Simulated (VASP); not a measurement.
# Hf in VASP: relaxation of the atoms with PBEsol

Aim: the relaxation of the atoms of Hf with PBEsol.

Everything below comes from runs of VASP 6.6.1. Logs are shortened: lines on timing, memory, paths and dates and some standing lists are left out, and cuts for length are marked.

### Step 1. The cell of the first run

The cell holds a slab with vacuum, 3 atoms: a = 3.124 Å, b = 3.124 Å, c = 22.102 Å, α = 90.00°, β = 90.00°, γ = 120.00°.

### Step 2. Relaxation of the atoms, PBEsol

The input, INCAR:

```
PREC = Accurate
ENCUT = 520
EDIFF = 1E-6
ISMEAR = 0
SIGMA = 0.1
LREAL = False
LASPH = True
NELM = 60
ALGO = Normal
ISIF = 2
LWAVE = False
LCHARG = False
LDIPOL = True
IDIPOL = 3
DIPOL = 0.5 0.5 0.500
GGA = PS
IBRION = 2
NSW = 90
EDIFFG = -0.03
```

The input, KPOINTS:

```
Automatic mesh
0
Gamma
  9 9 1
```

The input, POSCAR:

```
Hf
1.0
    3.1240671824      0.0000000000      0.0000000000
   -1.5620335912      2.7055215431      0.0000000000
    0.0000000000      0.0000000000     22.1015803460
Hf
3
Selective dynamics
Direct
    0.6666666667      0.3333333333      0.3845878832  F F F
    0.3333333333      0.6666666667      0.5000000000  T T T
    0.0000000000      0.0000000000      0.6154121168  T T T
```

Potentials or basis: VASP PAW PBE potentials, release 64 (Hf_pv).

On the command line:

```sh
$ cat potpaw_PBE.64/Hf_pv/POTCAR > POTCAR
$ mpirun -np 1 vasp_std > vasp.out
```

OUTCAR:

```text
PREC = Accurate
   ENCUT = 520
   EDIFF = 1E-6
   ISMEAR = 0
   LREAL = False
   LASPH = True
   NELM = 60
   ISIF = 2
   GGA = PS
   IBRION = 2
   NSW = 90
   EDIFFG = -0.03

 ion  position               nearest neighbor table
   1  0.667  0.333  0.385-   2 3.12   2 3.12   2 3.12
   2  0.333  0.667  0.500-   3 3.12   1 3.12   1 3.12   3 3.12   3 3.12   1 3.12
   3  0.000  0.000  0.615-   2 3.12   2 3.12   2 3.12

  LATTYP: Found a hexagonal cell.
 ALAT       =     3.1240671824
 C/A-ratio  =     7.0746174956

  Lattice vectors:

 A1 = (   3.1240671824,   0.0000000000,   0.0000000000)
 A2 = (  -1.5620335912,   2.7055215431,   0.0000000000)
 A3 = (   0.0000000000,   0.0000000000,  22.1015803460)

Analysis of symmetry for initial positions (statically):
=====================================================================
 Subroutine PRICEL returns:
 Original cell was already a primitive cell.

 Routine SETGRP: Setting up the symmetry group for a
 hexagonal supercell.

 Subroutine GETGRP returns: Found 12 space group operations
 (whereof  6 operations were pure point group operations)
 out of a pool of 24 trial point group operations.

The static configuration has the point symmetry C_3v.
 The point group associated with its full space group is D_3d.

Analysis of symmetry for dynamics (positions and initial velocities):
=====================================================================
 Subroutine PRICEL returns:
 Original cell was already a primitive cell.

 Routine SETGRP: Setting up the symmetry group for a
 hexagonal supercell.

 Subroutine GETGRP returns: Found 12 space group operations
 (whereof  6 operations were pure point group operations)
 out of a pool of 24 trial point group operations.

The dynamic configuration has the point symmetry C_3v.
 The point group associated with its full space group is D_3d.

Analysis of constrained symmetry for selective dynamics:
=====================================================================
 Subroutine PRICEL returns:
 Original cell was already a primitive cell.

 Routine SETGRP: Setting up the symmetry group for a
 hexagonal supercell.

 Subroutine GETGRP returns: Found  6 space group operations
 (whereof  6 operations were pure point group operations)
 out of a pool of 24 trial point group operations.
[... 131 lines left out ...]

 number of electron      29.9999995 magnetization

 Free energy of the ion-electron system (eV)
  ---------------------------------------------------
  ext. energy  EPLUGINS =         0.00000000
  ---------------------------------------------------
  free energy    TOTEN  =       -29.32988073 eV

  energy without entropy =      -29.31113545  energy(sigma->0) =      -29.32050809

------------------------ aborting loop because EDIFF is reached ----------------------------------------

  FORCE on cell =-STRESS in cart. coord.  units (eV):
  Direction    XX          YY          ZZ          XY          YZ          ZX
  --------------------------------------------------------------------------------------
  -------------------------------------------------------------------------------------
  Total       -2.5027101     -2.5027101     -3.1609529     -0.0000000      0.0000000      0.0000000
  in kB      -21.4647798    -21.4647798    -27.1102748     -0.0000000      0.0000000      0.0000000
  external PRESSURE =     -23.3466115 kB  Pullay stress =       0.0000000 kB
[... 174 lines left out ...]
 number of electron      29.9999995 magnetization

------------------------ aborting loop because EDIFF is reached ----------------------------------------

 vacuum level on the upper side and lower side of the slab       (xc-potential included)        -0.023         0.006

  FORCE on cell =-STRESS in cart. coord.  units (eV):
  Direction    XX          YY          ZZ          XY          YZ          ZX
  --------------------------------------------------------------------------------------
  -------------------------------------------------------------------------------------
  Total       -1.4442688     -1.4442688      0.2345710     -0.0000000     -0.0000000     -0.0000000
  in kB      -12.3869364    -12.3869364      2.0118248     -0.0000000     -0.0000000     -0.0000000
  external PRESSURE =      -7.5873494 kB  Pullay stress =       0.0000000 kB
[... 92 lines left out ...]
  FREE ENERGIE OF THE ION-ELECTRON SYSTEM (eV)
  ---------------------------------------------------
  free  energy   TOTEN  =       -29.4192641362 eV

  energy  without entropy=      -29.4044688081  energy(sigma->0) =      -29.41186647

 dipolmoment           0.000000      0.000000      0.000007 electrons x Angstroem

--------------------------------------- Ionic step        9  -------------------------------------------

 number of electron      29.9999995 magnetization

 dipolmoment           0.000000      0.000000     -0.000196 electrons x Angstroem

 Free energy of the ion-electron system (eV)
  ---------------------------------------------------
  ext. energy  EPLUGINS =         0.00000000
  ---------------------------------------------------
  free energy    TOTEN  =       -29.41966668 eV

  energy without entropy =      -29.40466402  energy(sigma->0) =      -29.41216535

 E-fermi :  -1.2196     XC(G=0):  -4.8827

 val. band max:       -1.2347888358   @ k =   0.3333   0.3333   0.0000
 cond. band min:      -1.2104708944   @ k =   0.0000   0.0000   0.0000
 fundamental gap:      0.0243179414
 Fermi energy:        -1.2195596424

 k-point     1 :       0.0000    0.0000    0.0000
  band No.  band energies     occupation
      1     -32.0820      2.00000
      2     -31.8548      2.00000
      3     -31.4210      2.00000
      4     -31.4210      2.00000
      5     -31.4129      2.00000
      6     -31.4129      2.00000
[... 253 lines left out ...]
     18      -0.8994      0.00001
     19      -0.6112      0.00000

------------------------ aborting loop because EDIFF is reached ----------------------------------------

 vacuum level on the upper side and lower side of the slab       (xc-potential included)        -0.200        -0.202

  FORCE on cell =-STRESS in cart. coord.  units (eV):
  Direction    XX          YY          ZZ          XY          YZ          ZX
  --------------------------------------------------------------------------------------
  -------------------------------------------------------------------------------------
  Total       -1.5075197     -1.5075197      0.0383213     -0.0000000      0.0000000     -0.0000000
  in kB      -12.9294158    -12.9294158      0.3286672     -0.0000000      0.0000000     -0.0000000
  external PRESSURE =      -8.5100548 kB  Pullay stress =       0.0000000 kB
[... 18 lines left out ...]
  FREE ENERGIE OF THE ION-ELECTRON SYSTEM (eV)
  ---------------------------------------------------
  free  energy   TOTEN  =       -29.4196666770 eV

  energy  without entropy=      -29.4046640176  energy(sigma->0) =      -29.41216535

 reached required accuracy - stopping structural energy minimisation

 vacuum level on the upper side and lower side of the slab         3.248         3.248
```

Run time: 5.6 min. Hardware: 1 thread of Intel Xeon Platinum 8488C (Sapphire Rapids), shared host; peak memory 0.31 GiB.

What came out:

```
Free energy               : -29.4197 eV
Energy gained by relaxing : 29.9 meV/atom
Ionic steps               : 9
Band gap on the k mesh    : zero (bands 15 and 16 overlap by 1.31 eV)
```

The path:
| step | energy change (eV) | largest force on free atoms (eV/Å) | pressure (GPa) |
| --- | --- | --- | --- |
| 1 | 0.0000 | 0.6179 | -2.33 |
| 2 | -0.0172 | 0.5324 | -2.19 |
| 3 | -0.0501 | 0.3408 | -1.68 |
| 4 | -0.0529 | 0.5471 | -1.40 |
| 5 | -0.0687 | 0.4377 | -1.27 |
| 6 | -0.0893 | 0.0646 | -0.76 |
| 7 | -0.0894 | 0.0633 | -0.80 |
| 8 | -0.0894 | 0.0639 | -0.79 |
| 9 | -0.0898 | 0.0084 | -0.85 |

Final structure:
```xyz
3
Lattice="3.1241 0.0000 0.0000 -1.5620 2.7055 0.0000 0.0000 0.0000 22.1016" Properties=species:S:1:pos:R:3 pbc="T T T"
Hf    1.5620    0.9018    8.5000
Hf    0.0000    1.8037   10.9127
Hf    0.0000    0.0000   13.3254
```

Levels at points of the mesh, in eV from the Fermi level:
```csv
k point,band 12,band 13,band 14,band 15,band 16,band 17,band 18,band 19
"(0.00, 0.00, 0.00)",-4.04,-0.04,0.01,1.01,1.14,1.14,1.41,1.50
```

Caveat: the PAW data sets were made with another functional, which shifts forces and pressure a little; spin-orbit coupling is left out, which moves the levels of the heavy elements.

The gap in the log of VASP goes by the Fermi energy; the results here count the filled bands.